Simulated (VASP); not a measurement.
# MnFeCl (P4/nmm) in VASP: single point with PBE

Aim: the single point of MnFeCl with PBE.

Everything below comes from runs of VASP 6.6.1. Logs are shortened: lines on timing, memory, paths and dates and some standing lists are left out, and cuts for length are marked.

## (1) The cell of the first run

Symmetry: P4/nmm, No. 129, tetragonal system. The conventional cell has a = 3.916 Å, b = 3.916 Å, c = 6.271 Å, α = 90.00°, β = 90.00°, γ = 90.00°. Within 3.3 Å of Fe (site symmetry -4m2) lie 4 Cl at 2.52 Å and 4 Fe at 2.77 Å and 4 Mn at 2.85 Å. Within 3.3 Å of Cl (site symmetry 4mm) lie 4 Fe at 2.52 Å and 5 Mn at 2.61 to 2.81 Å. Mn (site symmetry 4mm) has 5 Cl at 2.61 to 2.81 Å and 4 Fe at 2.85 Å within 3.4 Å.

## (2) Single point, PBE

File INCAR:

```
  PREC = Accurate
  ENCUT = 520
  EDIFF = 1E-6
  ISMEAR = -1
  SIGMA = 0.1
  LREAL = F
  LASPH = T
  NELM = 100
  ALGO = Normal
  ISIF = 2
  LWAVE = F
  LCHARG = F
  GGA = PE
  NBANDS = 37
```

File KPOINTS:

```
regular mesh
0
Gamma
  5 5 3
```

File POSCAR:

```
MnFeCl
1.0
    3.9156420000      0.0000000000      0.0000000000
    0.0000000000      3.9156420000      0.0000000000
    0.0000000000      0.0000000000      6.2713670000
Fe Cl Mn
2 2 2
Direct
    0.0000000000      0.0000000000      0.0000000000
    0.5000000000      0.5000000000      0.0000000000
    0.0000000000      0.5000000000      0.7460000000
    0.5000000000      0.0000000000      0.2540000000
    0.0000000000      0.5000000000      0.3293000000
    0.5000000000      0.0000000000      0.6707000000
```

Potentials or basis: VASP PAW PBE potentials, release 64 (Fe, Cl, Mn_pv).

Command:

```bash
cat potpaw_PBE.64/Fe/POTCAR potpaw_PBE.64/Cl/POTCAR potpaw_PBE.64/Mn_pv/POTCAR > POTCAR
mpirun -np 1 vasp_std > vasp.out
```

OUTCAR:

```text
PREC = Accurate
   ENCUT = 520
   EDIFF = 1E-6
   ISMEAR = -1
   LREAL = F
   LASPH = T
   NELM = 100
   ISIF = 2
   GGA = PE

 ion  position               nearest neighbor table
   1  0.000  0.000  0.000-   3 2.52   4 2.52   3 2.52   4 2.52   2 2.77   2 2.77   2 2.77   2 2.77
                             5 2.85   6 2.85   6 2.85   5 2.85
   2  0.500  0.500  0.000-   3 2.52   4 2.52   4 2.52   3 2.52   1 2.77   1 2.77   1 2.77   1 2.77
                             5 2.85   6 2.85   5 2.85   6 2.85
   3  0.000  0.500  0.746-   1 2.52   2 2.52   1 2.52   2 2.52   5 2.61   6 2.81   6 2.81   6 2.81
                             6 2.81
   4  0.500  0.000  0.254-   1 2.52   2 2.52   2 2.52   1 2.52   6 2.61   5 2.81   5 2.81   5 2.81
                             5 2.81
   5  0.000  0.500  0.329-   3 2.61   4 2.81   4 2.81   4 2.81   4 2.81   1 2.85   2 2.85   2 2.85
                             1 2.85
   6  0.500  0.000  0.671-   4 2.61   3 2.81   3 2.81   3 2.81   3 2.81   1 2.85   1 2.85   2 2.85
                             2 2.85

  LATTYP: Found a simple tetragonal cell.
 ALAT       =     3.9156420000
 C/A-ratio  =     1.6016190959

  Lattice vectors:

 A1 = (   3.9156420000,   0.0000000000,   0.0000000000)
 A2 = (   0.0000000000,   3.9156420000,   0.0000000000)
 A3 = (   0.0000000000,   0.0000000000,   6.2713670000)

Analysis of symmetry for initial positions (statically):
=====================================================================
 Subroutine PRICEL returns:
 Original cell was already a primitive cell.

 Routine SETGRP: Setting up the symmetry group for a
 simple tetragonal supercell.

 Subroutine GETGRP returns: Found 16 space group operations
 (whereof  8 operations were pure point group operations)
 out of a pool of 16 trial point group operations.

The static configuration has the point symmetry D_2d.
 The point group associated with its full space group is D_4h.

Analysis of symmetry for dynamics (positions and initial velocities):
=====================================================================
 Subroutine PRICEL returns:
 Original cell was already a primitive cell.

 Routine SETGRP: Setting up the symmetry group for a
 simple tetragonal supercell.

 Subroutine GETGRP returns: Found 16 space group operations
 (whereof  8 operations were pure point group operations)
 out of a pool of 16 trial point group operations.

The dynamic configuration has the point symmetry D_2d.
 The point group associated with its full space group is D_4h.

 Subroutine INISYM returns: Found 16 space group operations
 (whereof  8 operations are pure point group operations),
 and found     1 'primitive' translations

----------------------------------------------------------------------------------------

                                     Primitive cell

  volume of cell :      96.1542

  direct lattice vectors                    reciprocal lattice vectors
     3.915642000  0.000000000  0.000000000     0.255385962  0.000000000  0.000000000
     0.000000000  3.915642000  0.000000000     0.000000000  0.255385962  0.000000000
     0.000000000  0.000000000  6.271367000     0.000000000  0.000000000  0.159454868

  length of vectors
     3.915642000  3.915642000  6.271367000     0.255385962  0.255385962  0.159454868

  position of ions in fractional coordinates (direct lattice)
     0.000000000  0.000000000  0.000000000
     0.500000000  0.500000000  0.000000000
     0.000000000  0.500000000  0.746000000
     0.500000000  0.000000000  0.254000000
     0.000000000  0.500000000  0.329300000
     0.500000000  0.000000000  0.670700000

  ion indices of the primitive-cell ions
   primitive index   ion index
                 1           1
                 2           2
                 3           3
                 4           4
                 5           5
                 6           6

----------------------------------------------------------------------------------------

 KPOINTS: regular mesh

Automatic generation of k-mesh.
 Grid dimensions read from file:
 generate k-points for:    5    5    3

 Generating k-lattice:

  Cartesian coordinates                     Fractional coordinates (reciprocal lattice)
     0.051077192  0.000000000  0.000000000     0.200000000  0.000000000  0.000000000
     0.000000000  0.051077192  0.000000000     0.000000000  0.200000000  0.000000000
     0.000000000  0.000000000  0.053151623     0.000000000  0.000000000  0.333333333

  Length of vectors
     0.051077192  0.051077192  0.053151623

  Shift w.r.t. Gamma in fractional coordinates (k-lattice)
     0.000000000  0.000000000  0.000000000

 Subroutine IBZKPT returns following result:
 ===========================================

 Found     12 irreducible k-points:

 Following reciprocal coordinates:
            Coordinates               Weight
  0.000000  0.000000  0.000000      1.000000
  0.200000  0.000000  0.000000      4.000000
  0.400000  0.000000  0.000000      4.000000
  0.200000  0.200000  0.000000      4.000000
  0.400000  0.200000  0.000000      8.000000
  0.400000  0.400000  0.000000      4.000000
  0.000000  0.000000  0.333333      2.000000
  0.200000  0.000000  0.333333      8.000000
  0.400000  0.000000  0.333333      8.000000
  0.200000  0.200000  0.333333      8.000000
  0.400000  0.200000  0.333333     16.000000
  0.400000  0.400000  0.333333      8.000000
   k-points           NKPTS =     12   k-points in BZ     NKDIM =     12   number of bands    NBANDS=     37
   number of dos      NEDOS =    301   number of ions     NIONS =      6
   total plane-waves  NPLWV =  43200
   dimension x,y,z NGX =    30 NGY =   30 NGZ =   48
   dimension x,y,z NGXF=    60 NGYF=   60 NGZF=   96
   ions per type =               2   2   2
   NGX,Y,Z   is equivalent  to a cutoff of  12.74, 12.74, 12.72 a.u.
   NGXF,Y,Z  is equivalent  to a cutoff of  25.47, 25.47, 25.45 a.u.
 SYSTEM =  unknown system
   PREC   = accura    normal or accurate (medium, high low for compatibility)
   ISTART =      0    job   : 0-new  1-cont  2-samecut
   ICHARG =      2    charge: 1-file 2-atom 10-const
   ISPIN  =      1    spin polarized calculation?
   LNONCOLLINEAR =      F non collinear calculations
   LSORBIT =      F    spin-orbit coupling
   LASPH  =      T    aspherical Exc in radial PAW
   ENCUT  =  520.0 eV  38.22 Ry    6.18 a.u.   7.28  7.28 11.66*2*pi/ulx,y,z
   NELM   =    100;   NELMIN=  2; NELMDL= -5     # of ELM steps
   EDIFF  = 0.1E-05   stopping-criterion for ELM
   LREAL  =      F    real-space projection
   EDIFFG = 0.1E-04   stopping-criterion for IOM
   NSW    =      0    number of steps for IOM
   IBRION =     -1    ionic relax: 0-MD 1-quasi-New 2-CG
   NFREE  =      0    steps in history (QN), initial steepest desc. (CG)
   ISIF   =      2    stress and relaxation
   ISYM   =      2    0-nonsym 1-usesym 2-fastsym
   POTIM  = 0.5000    time-step for ionic-motion
   TEBEG  =    0.0;   TEEND  =   0.0 temperature during run
   PSTRESS=    0.0 pullay stress
   NELECT =      56.0000    total number of electrons
   NUPDOWN=      -1.0000    fix difference up-down
   EMIN   =  10.00;   EMAX   =-10.00  energy-range for DOS
   EFERMI =   0.00;   METHOD = LEGACY
   ISMEAR =    -1;   SIGMA  =   0.10  broadening in eV -4-tet -1-fermi 0-gaus
   EFERMI_NEDOS =   21; number of points for ismear=-14 and -15
   IALGO  =     38    algorithm
   IMIX   =      4    mixing-type and parameters
     AMIX     =   0.40;   BMIX     =  1.00
     AMIX_MAG =   1.60;   BMIX_MAG =  1.00
  volume/ion in A,a.u.               =      16.03       108.15
  Fermi-wavevector in a.u.,A,eV,Ry     =   1.367146  2.583531 25.430475  1.869087
  Thomas-Fermi vector in A             =   2.493224
   LORBIT       =      0    0 simple, 1 ext, 2 COOP (PROOUT), +10 PAW based schemes
   GGA     = PE    functional components
   LHFCALC =     F    Hartree Fock is set to
   AEXX    =    0.0000 exact exchange contribution
   IVDW    =     0    specifies the selected vdW correction
   LEPSILON=     F    determine dielectric tensor
   LRPA    =     F    only Hartree local field effects (RPA)
 non-spin polarized calculation
  energy-cutoff  :      520.00
  volume of cell :       96.15
 maximum number of plane-waves:      2600
 NGX is ok and might be reduce to    30
   NGX = 15   NGY = 15   NGZ = 23

 number of electron      55.9999975 magnetization

 Free energy of the ion-electron system (eV)
  ---------------------------------------------------
  ext. energy  EPLUGINS =         0.00000000
  ---------------------------------------------------
  free energy    TOTEN  =       -29.87999665 eV

  energy without entropy =      -29.24942936  energy(sigma->0) =      -29.56471300

 E-fermi :   6.2630     XC(G=0): -11.2161

 val. band max:        6.2532696158   @ k =   0.2000   0.2000   0.0000
 cond. band min:       6.2639034805   @ k =   0.4000   0.2000   0.3333
 fundamental gap:      0.0106338647
 Fermi energy:         6.2630282624

 k-point     1 :       0.0000    0.0000    0.0000
  band No.  band energies     occupation
      1     -41.4959      2.00000
      2     -41.4901      2.00000
      3     -41.4011      2.00000
      4     -41.4011      2.00000
      5     -41.3965      2.00000
      6     -41.3965      2.00000
[... 29 lines left out ...]
     36       8.0200      0.00000
     37      10.1026      0.00000

 k-point     2 :       0.2000    0.0000    0.0000
  band No.  band energies     occupation
      1     -41.4953      2.00000
      2     -41.4907      2.00000
      3     -41.4013      2.00000
      4     -41.4006      2.00000
      5     -41.3976      2.00000
      6     -41.3968      2.00000
[... 29 lines left out ...]
     36       8.2469      0.00000
     37      10.1606      0.00000
[... 358 lines left out ...]
     36       8.1823      0.00000
     37       9.3898      0.00000

 k-point    12 :       0.4000    0.4000    0.3333
  band No.  band energies     occupation
      1     -41.4930      2.00000
      2     -41.4925      2.00000
      3     -41.4034      2.00000
      4     -41.4029      2.00000
      5     -41.3980      2.00000
      6     -41.3976      2.00000
[... 29 lines left out ...]
     36       8.3078      0.00000
     37       9.9276      0.00000

------------------------ aborting loop because EDIFF is reached ----------------------------------------

  FORCE on cell =-STRESS in cart. coord.  units (eV):
  Direction    XX          YY          ZZ          XY          YZ          ZX
  --------------------------------------------------------------------------------------
  -------------------------------------------------------------------------------------
  Total       -9.5483969     -9.5483969    -15.6353413      0.0000000     -0.0000000      0.0000000
  in kB     -159.1009861   -159.1009861   -260.5252224      0.0000000     -0.0000000      0.0000000
  external PRESSURE =    -192.9090648 kB  Pullay stress =       0.0000000 kB

 VOLUME and BASIS-vectors are now :
 -----------------------------------------------------------------------------
  energy-cutoff  :      520.00
  volume of cell :       96.15
      direct lattice vectors                 reciprocal lattice vectors
     3.915642000  0.000000000  0.000000000     0.255385962  0.000000000  0.000000000
     0.000000000  3.915642000  0.000000000     0.000000000  0.255385962  0.000000000
     0.000000000  0.000000000  6.271367000     0.000000000  0.000000000  0.159454868

 POSITION                                       TOTAL-FORCE (eV/Angst)
 -----------------------------------------------------------------------------------
      0.00000      0.00000      0.00000        -0.000000      0.000000      0.000000
      1.95782      1.95782      0.00000         0.000000     -0.000000      0.000000
      0.00000      1.95782      4.67844         0.000000      0.000000     -0.541012
      1.95782      0.00000      1.59293        -0.000000     -0.000000      0.541012
      0.00000      1.95782      2.06516         0.000000     -0.000000     -0.866136
      1.95782      0.00000      4.20621        -0.000000      0.000000      0.866136
 -----------------------------------------------------------------------------------
    total drift:                                0.000000      0.000000     -0.000000

  FREE ENERGIE OF THE ION-ELECTRON SYSTEM (eV)
  ---------------------------------------------------
  free  energy   TOTEN  =       -29.8799966515 eV

  energy  without entropy=      -29.2494293580  energy(sigma->0) =      -29.56471300
```

Run time: 48 s. Hardware: 1 thread of Intel Xeon Platinum 8488C (Sapphire Rapids), shared host; peak memory 0.2 GiB.

Results:

```yaml
Free_energy: -29.8800 eV
Pressure: -19.3 GPa
Largest_force: 0.866 eV/Å
Band_gap_on_the_k_mesh: zero (band 28 reaches 6.32 eV, above the bottom of band 29 at 6.13 eV)
```

Forces on the atoms (eV/Å):
```
Fe   0.000  0.000  0.000
Fe   0.000  0.000  0.000
Cl   0.000  0.000 -0.541
Cl   0.000  0.000  0.541
Mn   0.000  0.000 -0.866
Mn   0.000  0.000  0.866
```

Levels at points of the mesh, in eV from the Fermi level:
```
           k point  band 25  band 26  band 27  band 28  band 29  band 30  band 31  band 32
(0.00, 0.00, 0.00)    -0.48    -0.30    -0.17    -0.17    -0.14    -0.05     0.06     0.15
```

Caveat: the run has no spin polarisation.
